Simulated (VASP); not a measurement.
# Sn3Ge13 (P1) in VASP: single point with PBEsol

Aim: the single point of Sn3Ge13 with PBEsol.

Program: VASP 6.6.1. These are calculated values, not measurements. Logs are shortened: lines on timing, memory, paths and dates and some standing lists are left out, and cuts for length are marked.

**1. The cell of the first run**

The typed cell holds 64 atoms: a = 11.679 Å, b = 11.679 Å, c = 11.679 Å, α = 90.00°, β = 90.00°, γ = 90.00°.

**2. Single point, PBEsol**

Contents of INCAR:

```
PREC = Accurate
ENCUT = 550
EDIFF = 1E-6
ISMEAR = -1
SIGMA = 0.05
LREAL = Auto
LASPH = T
NELM = 120
ALGO = Normal
ISIF = 2
LWAVE = F
LCHARG = F
GGA = PS
ISYM = -1
NBANDS = 486
GGA_COMPAT = F
KPAR = 1
```

Contents of KPOINTS:

```
explicit points
1
Reciprocal
  0.25000000   0.25000000   0.25000000 1
```

Contents of POSCAR:

```
Sn3Ge13
1.0
   11.6792576221      0.0000000000      0.0000000000
    0.0000000000     11.6792576221      0.0000000000
    0.0000000000      0.0000000000     11.6792576221
Ge Sn
52 12
Direct
    0.9972030000      0.0040850000      0.9925650000
    0.0018630000      0.0035350000      0.5065790000
    0.0039340000      0.4956570000      0.5021060000
    0.5019920000      0.0049610000      0.9993780000
    0.5008340000      0.0145480000      0.5021050000
    0.4970850000      0.4933440000      0.0019730000
    0.1200730000      0.1296250000      0.1192240000
    0.1237860000      0.1280130000      0.6257220000
    0.1315100000      0.6163900000      0.1329590000
    0.1238170000      0.6221150000      0.6268650000
    0.6170950000      0.1328170000      0.1192340000
    0.6277860000      0.1280080000      0.6293470000
    0.6192770000      0.6280510000      0.1164240000
    0.2505690000      0.2502110000      0.9984790000
    0.2474090000      0.2501840000      0.5022600000
    0.2409960000      0.7428920000      0.4951930000
    0.7454530000      0.2461440000      0.9981850000
    0.7531160000      0.2468960000      0.5026190000
    0.7480580000      0.7562070000      0.9987330000
    0.7654000000      0.7549390000      0.5020520000
    0.3735900000      0.3736490000      0.1276670000
    0.3674880000      0.3672420000      0.6313400000
    0.3851170000      0.8783990000      0.1217040000
    0.8731200000      0.3626690000      0.1236750000
    0.8844090000      0.3667460000      0.6209590000
    0.8784530000      0.8767380000      0.1115210000
    0.8780640000      0.8808960000      0.6277060000
    0.2401820000      0.0113900000      0.7551520000
    0.2496820000      0.4928480000      0.2509020000
    0.2473900000      0.4948900000      0.7477370000
    0.7514670000      0.0028000000      0.7498000000
    0.3800840000      0.1375210000      0.3804950000
    0.3740780000      0.1244220000      0.8772330000
    0.3632940000      0.6265170000      0.3636760000
    0.3722780000      0.6081370000      0.8758000000
    0.8846480000      0.1302390000      0.3823000000
    0.8728720000      0.1279200000      0.8720140000
    0.8797660000      0.6227300000      0.3863790000
    0.8771520000      0.6403610000      0.8767320000
    0.0018050000      0.2501580000      0.2510290000
    0.0009510000      0.2461730000      0.7476820000
    0.0011150000      0.7550230000      0.7473330000
    0.4981370000      0.2507200000      0.2477180000
    0.4976410000      0.2472860000      0.7529200000
    0.4926500000      0.7441370000      0.2412900000
    0.1267660000      0.3740870000      0.3754630000
    0.1288360000      0.3681160000      0.8677780000
    0.1224160000      0.8780960000      0.3868140000
    0.1191910000      0.8830580000      0.8698020000
    0.6248410000      0.3600610000      0.3743020000
    0.6191420000      0.3677290000      0.8822620000
    0.6325130000      0.8880110000      0.8824270000
    0.0007750000      0.4981850000      0.9981350000
    0.4891650000      0.4920690000      0.4921210000
    0.6326460000      0.6263330000      0.6211170000
    0.2491780000      0.7491630000      0.9982950000
    0.3638900000      0.8835670000      0.6220790000
    0.2524620000      0.0036970000      0.2531690000
    0.7564180000      0.0096720000      0.2416760000
    0.7483140000      0.4987370000      0.2508190000
    0.7603390000      0.4900950000      0.7589030000
    0.0009870000      0.7509210000      0.2510150000
    0.4995710000      0.7537580000      0.7635980000
    0.6218090000      0.8715370000      0.3757550000
```

Potentials or basis: VASP PAW PBE potentials, release 64 (Ge_d, Sn_d).

Run with:

```
> cat potpaw_PBE.64/Ge_d/POTCAR potpaw_PBE.64/Sn_d/POTCAR > POTCAR
> mpirun -np 4 vasp_std > vasp.out
```

OUTCAR:

```text
PREC = Accurate
   ENCUT = 550
   EDIFF = 1E-6
   ISMEAR = -1
   LREAL = Auto
   LASPH = T
   NELM = 120
   ISIF = 2
   GGA = PS
   ISYM = -1

 ion  position               nearest neighbor table
   1  0.997  0.004  0.993-  26 2.46  49 2.47  37 2.49   7 2.53
   2  0.002  0.004  0.507-   8 2.47  48 2.47  27 2.48  36 2.48
   3  0.004  0.496  0.502-  38 2.48  25 2.48  46 2.50  10 2.50
   4  0.502  0.005  0.999-  11 2.45  52 2.46  23 2.47  33 2.49
   5  0.501  0.015  0.502-  32 2.46  12 2.48  57 2.62  64 2.64
   6  0.497  0.493  0.002-  35 2.47  51 2.48  21 2.49  13 2.51
[... 56 lines left out ...]
  63  0.500  0.754  0.764-  52 2.61  35 2.61  55 2.72  57 2.75
  64  0.622  0.872  0.376-  20 2.62  45 2.64   5 2.64  59 2.74

IMPORTANT INFORMATION: All symmetrisations will be switched off!
NOSYMM: (Re-)initialisation of all symmetry stuff for point group C_1.

----------------------------------------------------------------------------------------

                                     Primitive cell

  volume of cell :    1593.1098

  direct lattice vectors                    reciprocal lattice vectors
    11.679257622  0.000000000  0.000000000     0.085621880  0.000000000  0.000000000
     0.000000000 11.679257622  0.000000000     0.000000000  0.085621880  0.000000000
     0.000000000  0.000000000 11.679257622     0.000000000  0.000000000  0.085621880

  length of vectors
    11.679257622 11.679257622 11.679257622     0.085621880  0.085621880  0.085621880

  position of ions in fractional coordinates (direct lattice)
     0.997203000  0.004085000  0.992565000
     0.001863000  0.003535000  0.506579000
     0.003934000  0.495657000  0.502106000
     0.501992000  0.004961000  0.999378000
     0.500834000  0.014548000  0.502105000
     0.497085000  0.493344000  0.001973000
[... 56 lines left out ...]
     0.499571000  0.753758000  0.763598000
     0.621809000  0.871537000  0.375755000

  ion indices of the primitive-cell ions
   primitive index   ion index
                 1           1
                 2           2
                 3           3
                 4           4
                 5           5
                 6           6
[... 56 lines left out ...]
                63          63
                64          64

----------------------------------------------------------------------------------------

 KPOINTS: explicit points

Read explicit list of k-points.

 Found      1 k-points:

 Following reciprocal coordinates:
            Coordinates               Weight
  0.250000  0.250000  0.250000      1.000000
   k-points           NKPTS =      1   k-points in BZ     NKDIM =      1   number of bands    NBANDS=    488
   number of dos      NEDOS =    301   number of ions     NIONS =     64
   total plane-waves  NPLWV = 729000
   dimension x,y,z NGX =    90 NGY =   90 NGZ =   90
   dimension x,y,z NGXF=   180 NGYF=  180 NGZF=  180
   ions per type =              52  12
   NGX,Y,Z   is equivalent  to a cutoff of  12.81, 12.81, 12.81 a.u.
   NGXF,Y,Z  is equivalent  to a cutoff of  25.62, 25.62, 25.62 a.u.
 SYSTEM =  unknown system
   PREC   = accura    normal or accurate (medium, high low for compatibility)
   ISTART =      0    job   : 0-new  1-cont  2-samecut
   ICHARG =      2    charge: 1-file 2-atom 10-const
   ISPIN  =      1    spin polarized calculation?
   LNONCOLLINEAR =      F non collinear calculations
   LSORBIT =      F    spin-orbit coupling
   LASPH  =      T    aspherical Exc in radial PAW
   ENCUT  =  550.0 eV  40.42 Ry    6.36 a.u.  22.33 22.33 22.33*2*pi/ulx,y,z
   NELM   =    120;   NELMIN=  2; NELMDL= -5     # of ELM steps
   EDIFF  = 0.1E-05   stopping-criterion for ELM
   LREAL  =      T    real-space projection
   EDIFFG = 0.1E-04   stopping-criterion for IOM
   NSW    =      0    number of steps for IOM
   IBRION =     -1    ionic relax: 0-MD 1-quasi-New 2-CG
   NFREE  =      0    steps in history (QN), initial steepest desc. (CG)
   ISIF   =      2    stress and relaxation
   ISYM   =     -1    0-nonsym 1-usesym 2-fastsym
   POTIM  = 0.5000    time-step for ionic-motion
   TEBEG  =    0.0;   TEEND  =   0.0 temperature during run
   PSTRESS=    0.0 pullay stress
   NELECT =     896.0000    total number of electrons
   NUPDOWN=      -1.0000    fix difference up-down
   EMIN   =  10.00;   EMAX   =-10.00  energy-range for DOS
   EFERMI =   0.00;   METHOD = LEGACY
   ISMEAR =    -1;   SIGMA  =   0.05  broadening in eV -4-tet -1-fermi 0-gaus
   EFERMI_NEDOS =   21; number of points for ismear=-14 and -15
   IALGO  =     38    algorithm
   IMIX   =      4    mixing-type and parameters
     AMIX     =   0.40;   BMIX     =  1.00
     AMIX_MAG =   1.60;   BMIX_MAG =  1.00
  volume/ion in A,a.u.               =      24.89       167.98
  Fermi-wavevector in a.u.,A,eV,Ry     =   1.351333  2.553648 24.845597  1.826100
  Thomas-Fermi vector in A             =   2.478763
   LORBIT       =      0    0 simple, 1 ext, 2 COOP (PROOUT), +10 PAW based schemes
   GGA     = PS    functional components
   LHFCALC =     F    Hartree Fock is set to
   AEXX    =    0.0000 exact exchange contribution
   IVDW    =     0    specifies the selected vdW correction
   LEPSILON=     F    determine dielectric tensor
   LRPA    =     F    only Hartree local field effects (RPA)
 non-spin polarized calculation
  energy-cutoff  :      550.00
  volume of cell :     1593.11
 maximum number of plane-waves:     46742
 NGX is ok and might be reduce to    90

 number of electron     896.0000038 magnetization

 Free energy of the ion-electron system (eV)
  ---------------------------------------------------
  ext. energy  EPLUGINS =         0.00000000
  ---------------------------------------------------
  free energy    TOTEN  =      -304.89075222 eV

  energy without entropy =     -304.80995311  energy(sigma->0) =     -304.85035266

 E-fermi :   4.9024     XC(G=0):  -9.8581

 val. band max:        4.7800405473   @ k =   0.2500   0.2500   0.2500
 cond. band min:       5.0025879632   @ k =   0.2500   0.2500   0.2500
 fundamental gap:      0.2225474159
 Fermi energy:         4.9024177365

 k-point     1 :       0.2500    0.2500    0.2500
  band No.  band energies     occupation
      1     -19.9013      2.00000
      2     -19.8798      2.00000
      3     -19.8793      2.00000
      4     -19.8787      2.00000
      5     -19.8723      2.00000
      6     -19.8695      2.00000
[... 452 lines left out ...]
    459       6.2520      0.00000
    460       6.2751      0.00000
 [bands above 460 left out]

------------------------ aborting loop because EDIFF is reached ----------------------------------------

  FORCE on cell =-STRESS in cart. coord.  units (eV):
  Direction    XX          YY          ZZ          XY          YZ          ZX
  --------------------------------------------------------------------------------------
  -------------------------------------------------------------------------------------
  Total       -0.2978498      0.1671873     -0.1230785    -10.0375061    -10.2156593    -10.1708126
  in kB       -0.2995451      0.1681389     -0.1237790    -10.0946366    -10.2738038    -10.2287019
  external PRESSURE =      -0.0850617 kB  Pullay stress =       0.0000000 kB

 VOLUME and BASIS-vectors are now :
 -----------------------------------------------------------------------------
  energy-cutoff  :      550.00
  volume of cell :     1593.11
      direct lattice vectors                 reciprocal lattice vectors
    11.679257622  0.000000000  0.000000000     0.085621880  0.000000000  0.000000000
     0.000000000 11.679257622  0.000000000     0.000000000  0.085621880  0.000000000
     0.000000000  0.000000000 11.679257622     0.000000000  0.000000000  0.085621880

 POSITION                                       TOTAL-FORCE (eV/Angst)
 -----------------------------------------------------------------------------------
     11.64659      0.04771     11.59242         0.006453      0.036188      0.003712
      0.02176      0.04129      5.91647        -0.017607     -0.021547      0.001624
      0.04595      5.78891      5.86423         0.012729      0.007865     -0.016375
      5.86289      0.05794     11.67199        -0.002858     -0.016152     -0.010187
      5.84937      0.16991      5.86421         0.003243      0.025007     -0.012272
      5.80558      5.76189      0.02304        -0.003859      0.017140      0.008854
[... 56 lines left out ...]
      5.83462      8.80333      8.91826        -0.006877      0.012788      0.023751
      7.26227     10.17891      4.38854        -0.020482     -0.029417      0.024111
 -----------------------------------------------------------------------------------
    total drift:                               -0.015820     -0.005514      0.006392

  FREE ENERGIE OF THE ION-ELECTRON SYSTEM (eV)
  ---------------------------------------------------
  free  energy   TOTEN  =      -304.8907522182 eV

  energy  without entropy=     -304.8099531060  energy(sigma->0) =     -304.85035266
```

Run time: 22 min. Hardware: 4 MPI ranks of Intel Xeon Platinum 8259CL at 2.50GHz (Skylake/Cascade Lake), shared host; peak memory 0.66 GiB.

Results:

```yaml
Free_energy: -304.8908 eV
Pressure: 0.0 GPa
Largest_force: 0.043 eV/Å
```

Forces in eV/Å, atoms in the order of the input:
```
Ge   0.006  0.036  0.004
Ge  -0.018 -0.022  0.002
Ge   0.013  0.008 -0.016
Ge  -0.003 -0.016 -0.010
Ge   0.003  0.025 -0.012
Ge  -0.004  0.017  0.009
Ge   0.004  0.003  0.008
Ge  -0.002 -0.009 -0.002
Ge   0.002 -0.025  0.001
Ge   0.012  0.022  0.013
Ge  -0.015 -0.008  0.001
Ge  -0.001  0.014  0.013
Ge   0.016  0.016  0.008
Ge  -0.015 -0.004 -0.005
Ge  -0.003  0.013 -0.019
Ge  -0.013 -0.015 -0.015
Ge   0.024  0.009  0.006
Ge  -0.021 -0.009 -0.016
Ge  -0.036 -0.022 -0.002
Ge   0.014  0.022 -0.010
Ge   0.013 -0.017 -0.013
Ge   0.007 -0.008  0.018
Ge   0.012 -0.006  0.017
Ge  -0.001 -0.014  0.012
Ge  -0.002 -0.016 -0.012
Ge   0.000 -0.025 -0.003
Ge   0.018  0.006  0.000
Ge   0.006  0.020  0.010
Ge   0.000  0.018  0.003
Ge  -0.012  0.005 -0.005
Ge  -0.005 -0.001 -0.013
Ge   0.009 -0.014  0.023
Ge   0.007  0.022  0.004
Ge   0.018  0.024  0.013
Ge   0.008 -0.025 -0.007
Ge   0.008  0.019  0.018
Ge  -0.009 -0.019  0.008
Ge  -0.018 -0.017  0.016
Ge   0.014  0.021  0.002
Ge  -0.010 -0.005 -0.027
Ge   0.012  0.013  0.006
Ge  -0.017 -0.018 -0.022
Ge   0.000  0.015 -0.002
Ge  -0.001 -0.020 -0.022
Ge  -0.010 -0.014 -0.011
Ge  -0.006 -0.008  0.022
Ge   0.013 -0.007 -0.005
Ge   0.015  0.007  0.014
Ge  -0.008 -0.023  0.003
Ge   0.010 -0.003  0.012
Ge  -0.021 -0.014 -0.004
Ge   0.008  0.003  0.020
Sn  -0.004  0.003  0.002
Sn  -0.002  0.019 -0.018
Sn  -0.007 -0.009 -0.036
Sn   0.002  0.022  0.002
Sn   0.015 -0.022 -0.025
Sn  -0.010 -0.008 -0.011
Sn   0.009  0.014  0.011
Sn  -0.010  0.014 -0.014
Sn   0.010  0.015  0.006
Sn   0.002  0.015  0.004
Sn  -0.007  0.013  0.024
Sn  -0.020 -0.029  0.024
```

Caveat: the PAW data sets were made with another functional, which shifts forces and pressure a little; spin-orbit coupling is left out, which moves the levels of the heavy elements.
